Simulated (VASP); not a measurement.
The system is Nd3Si2I.

```
Nd Si I
1.0
     4.60066    0.00000    0.00000
    -2.30033    3.98429    0.00000
     0.00000    0.00000   10.81668
Nd Si I
3 2 1
Cartesian
  0.0000 0.0000 8.0340
  0.0000 0.0000 2.7827
  0.0000 0.0000 5.4083
  0.0000 2.6562 5.4083
  2.3003 1.3281 5.4083
  0.0000 0.0000 0.0000
```

The cell was generated, and may not be a known phase.

| Item | Value |
| --- | --- |
| Program | VASP 6.6.1 |
| Task | relaxation of cell and atoms |
| Functional | PBE |
| Potentials or basis | VASP PAW PBE potentials, release 64 (Nd_3, Si, I), 4f in core |
| Cutoff | 500 eV |
| k mesh | 3 × 3 × 1 |
| Occupations | gaussian, width 0.15 eV |
| Spin | no spin polarisation |

At the start: pressure 9.3 GPa; volume 33.05 Å³/atom.

Problem. Where does the relaxation end?

Solution. Over 7 steps the energy falls by 251.9 meV/atom and the volume is 42.84 Å³/atom (+29.7 %); space group P6/mmm (No. 191, to 0.1 Å) before and after.

Step by step:
```tsv
step	energy change (eV)	largest force (eV/Å)	pressure (GPa)	volume (Å³)
1	0.0000	0.1661	9.35	198.27
2	-1.4635	0.4746	-0.26	258.62
3	-1.4670	0.4452	0.11	254.41
4	-1.4671	0.4544	0.00	255.62
5	-1.4845	0.3498	-0.06	256.51
6	-1.5014	0.0807	-0.17	258.50
7	-1.5112	0.0199	0.00	257.07
```

Final structure:
```
Nd Si I
1.0
     4.91370    0.00000    0.00000
    -2.45685    4.25539    0.00000
     0.00000    0.00000   12.29428
Nd Si I
3 2 1
Direct
  0.00000 0.00000 0.74966
  0.00000 0.00000 0.25034
  0.00000 0.00000 0.50000
  0.33333 0.66667 0.50000
  0.66667 0.33333 0.50000
  0.00000 0.00000 0.00000
```

Caveat: the k points lie up to 0.51 Å⁻¹ apart in the final cell; the volume moved by over 15 % at a fixed basis, so the end points are rough; the run has no spin polarisation.

The PBE cell relaxation behind this (6 atoms in its input) took 1.7 min of wall time on one MPI rank of Intel Xeon 6975P-C (Granite Rapids). Command: `mpirun -np 1 vasp_std > vasp.out`. The host was shared with other jobs, which can slow a run.
